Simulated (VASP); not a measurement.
# Al2GaN3 (P31m) in VASP: a series of runs, part 2 of 2

VASP 6.6.1. Earlier steps stand in the parts before.

### 3 Single point, PBE

This run uses another cell than the first one, of 13.44 Å³/atom.

INCAR reads:

```
PREC = Accurate ; ENCUT = 520
EDIFF = 1E-6 ; ISMEAR = 0
SIGMA = 0.1 ; LREAL = False
LASPH = True ; NELM = 60
ALGO = Normal ; ISIF = 2
LWAVE = False ; LCHARG = True
GGA = PE ; LELF = True
LVHAR = True ; NBANDS = 46
```

KPOINTS reads:

```
regular mesh
0
Gamma
  3 3 4
```

POSCAR reads:

```
Al2GaN3
1.0
    5.8340092000      0.0000000000      0.0000000000
   -2.9170046000      5.0524001700      0.0000000000
    0.0000000000      0.0000000000      5.4718453500
Al Ga N
4 2 6
Direct
    0.6666666700      0.0000000000      0.0000000000
    0.3333333300      0.3333333300      0.0000000000
    0.0000000000      0.6666666700      0.0000000000
    0.0000000000      0.0000000000      0.5000000000
    0.6666666700      0.3333333300      0.5000000000
    0.3333333300      0.6666666700      0.5000000000
    0.6666666700      0.0000000000      0.3750000000
    0.3333333300      0.3333333300      0.3750000000
    0.0000000000      0.6666666700      0.3750000000
    0.0000000000      0.0000000000      0.8750000000
    0.6666666700      0.3333333300      0.8750000000
    0.3333333300      0.6666666700      0.8750000000
```

Potentials or basis: VASP PAW PBE potentials, release 64 (Al, Ga_d, N).

Command:

```console
> cat potpaw_PBE.64/Al/POTCAR potpaw_PBE.64/Ga_d/POTCAR potpaw_PBE.64/N/POTCAR > POTCAR
> mpirun -np 1 vasp_std > vasp.out
```

OUTCAR:

```text
PREC = Accurate
   ENCUT = 520
   EDIFF = 1E-6
   ISMEAR = 0
   LREAL = False
   LASPH = True
   NELM = 60
   ISIF = 2
   GGA = PE

 ion  position               nearest neighbor table
   1  0.667  0.000  0.000-   7 2.05  11 2.06  10 2.06  12 2.06   4 3.36   4 3.36
   2  0.333  0.333  0.000-   8 2.05  10 2.06  12 2.06  11 2.06   4 3.36   4 3.36
   3  0.000  0.667  0.000-   9 2.05  10 2.06  12 2.06  11 2.06   4 3.36   4 3.36
   4  0.000  0.000  0.500-  10 2.05   9 2.06   8 2.06   7 2.06   2 3.36   3 3.36   2 3.36   3 3.36
                             1 3.36   1 3.36
   5  0.667  0.333  0.500-  11 2.05   7 2.06   9 2.06   8 2.06
   6  0.333  0.667  0.500-  12 2.05   9 2.06   7 2.06   8 2.06
   7  0.667  0.000  0.375-   1 2.05   5 2.06   4 2.06   6 2.06
   8  0.333  0.333  0.375-   2 2.05   4 2.06   6 2.06   5 2.06
   9  0.000  0.667  0.375-   3 2.05   4 2.06   6 2.06   5 2.06
  10  0.000  0.000  0.875-   4 2.05   3 2.06   2 2.06   1 2.06
  11  0.667  0.333  0.875-   5 2.05   1 2.06   3 2.06   2 2.06
  12  0.333  0.667  0.875-   6 2.05   3 2.06   1 2.06   2 2.06

  LATTYP: Found a hexagonal cell.
 ALAT       =     5.8340092000
 C/A-ratio  =     0.9379219611

  Lattice vectors:

 A1 = (   5.8340092000,   0.0000000000,   0.0000000000)
 A2 = (  -2.9170046000,   5.0524001700,   0.0000000000)
 A3 = (   0.0000000000,   0.0000000000,   5.4718453500)

Analysis of symmetry for initial positions (statically):
=====================================================================
 Subroutine PRICEL returns:
 Original cell was already a primitive cell.

 Routine SETGRP: Setting up the symmetry group for a
 hexagonal supercell.

 Subroutine GETGRP returns: Found  6 space group operations
 (whereof  6 operations were pure point group operations)
 out of a pool of 24 trial point group operations.

[... 146 lines left out ...]
   AEXX    =    0.0000 exact exchange contribution
   IVDW    =     0    specifies the selected vdW correction
   LEPSILON=     F    determine dielectric tensor
   LRPA    =     F    only Hartree local field effects (RPA)
 non-spin polarized calculation
 Gauss-broadening in eV      SIGMA  =   0.10
  energy-cutoff  :      520.00
  volume of cell :      161.29
 maximum number of plane-waves:      4377
 NGX is ok and might be reduce to    48
   NGX = 21   NGY = 21   NGZ = 21

 number of electron      67.9999992 magnetization

 Free energy of the ion-electron system (eV)
  ---------------------------------------------------
  ext. energy  EPLUGINS =         0.00000000
  ---------------------------------------------------
  free energy    TOTEN  =       -81.01953127 eV

  energy without entropy =      -81.01953127  energy(sigma->0) =      -81.01953127

 E-fermi :   4.3257     XC(G=0): -10.1810

 val. band max:        3.8251222165   @ k =   0.0000   0.0000   0.0000
 cond. band min:       5.5437216887   @ k =   0.0000   0.0000   0.0000
 fundamental gap:      1.7185994722
 Fermi energy:         4.3256698871

 k-point     1 :       0.0000    0.0000    0.0000
  band No.  band energies     occupation
      1     -10.2596      2.00000
      2      -9.8204      2.00000
      3      -9.8204      2.00000
      4      -9.7550      2.00000
      5      -9.5194      2.00000
      6      -9.2085      2.00000
[... 479 lines left out ...]
     45      11.5298      0.00000
     46      11.6752      0.00000

------------------------ aborting loop because EDIFF is reached ----------------------------------------

  FORCE on cell =-STRESS in cart. coord.  units (eV):
  Direction    XX          YY          ZZ          XY          YZ          ZX
  --------------------------------------------------------------------------------------
  -------------------------------------------------------------------------------------
  Total      -24.6668030    -24.6668030    -24.8026524      0.0000000      0.0000000      0.0000000
  in kB     -245.0331156   -245.0331153   -246.3826061      0.0000000      0.0000000      0.0000000
  external PRESSURE =    -245.4829457 kB  Pullay stress =       0.0000000 kB

 VOLUME and BASIS-vectors are now :
 -----------------------------------------------------------------------------
  energy-cutoff  :      520.00
  volume of cell :      161.29
      direct lattice vectors                 reciprocal lattice vectors
     5.834009200  0.000000000  0.000000000     0.171408712  0.098962866  0.000000000
    -2.917004600  5.052400170  0.000000000     0.000000000  0.197925732  0.000000000
     0.000000000  0.000000000  5.471845350     0.000000000  0.000000000  0.182753703

 POSITION                                       TOTAL-FORCE (eV/Angst)
 -----------------------------------------------------------------------------------
      3.88934      0.00000      0.00000        -0.011862     -0.000000     -0.211493
      0.97233      1.68413      0.00000         0.005931      0.010273     -0.211493
     -1.94467      3.36827      0.00000         0.005931     -0.010273     -0.211493
      0.00000      0.00000      2.73592         0.000000     -0.000000     -0.056698
      2.91700      1.68413      2.73592         0.000000      0.000000     -0.047574
     -0.00000      3.36827      2.73592         0.000000      0.000000     -0.047574
      3.88934      0.00000      2.05194         0.684719     -0.000000     -0.383209
      0.97233      1.68413      2.05194        -0.342359     -0.592984     -0.383209
     -1.94467      3.36827      2.05194        -0.342359      0.592984     -0.383209
      0.00000      0.00000      4.78786         0.000000      0.000000      0.140650
      2.91700      1.68413      4.78786         0.000000     -0.000000      0.897652
     -0.00000      3.36827      4.78786        -0.000000      0.000000      0.897652
 -----------------------------------------------------------------------------------
    total drift:                               -0.000001     -0.000001      0.001197

  FREE ENERGIE OF THE ION-ELECTRON SYSTEM (eV)
  ---------------------------------------------------
  free  energy   TOTEN  =       -81.0195312687 eV

  energy  without entropy=      -81.0195312687  energy(sigma->0) =      -81.01953127
```

stdout:

```text
POSCAR found type information on POSCAR AlGaN
 POSCAR found :  3 types and      12 ions
 scaLAPACK will be used
 LDA part: xc-table for (Slater+PW92), standard interpolation
 POSCAR, INCAR and KPOINTS ok, starting setup
 FFT: planning ... GRIDC
 FFT: planning ... GRID_SOFT
 FFT: planning ... GRID
 WAVECAR not read
 entering main loop
```

Run time: 57 s. Hardware: 1 thread of Intel Xeon 6975P-C (Granite Rapids), shared host; peak memory 0.32 GiB.

What came out:

```yaml
Free_energy: -81.0195 eV
Pressure: -24.5 GPa
Largest_force: 0.898 eV/Å
Band_gap_on_the_k_mesh: 1.72 eV
```

Forces on the atoms (eV/Å):
```
Al  -0.012  0.000 -0.211
Al   0.006  0.010 -0.211
Al   0.006 -0.010 -0.211
Al   0.000  0.000 -0.057
Ga   0.000  0.000 -0.048
Ga   0.000  0.000 -0.048
N    0.685  0.000 -0.383
N   -0.342 -0.593 -0.383
N   -0.342  0.593 -0.383
N    0.000  0.000  0.141
N    0.000  0.000  0.898
N    0.000  0.000  0.898
```

Stress tensor (GPa, compression positive):
```
-24.50   0.00   0.00
  0.00 -24.50   0.00
  0.00   0.00 -24.64
```

Caveat: the cell stands under tension.
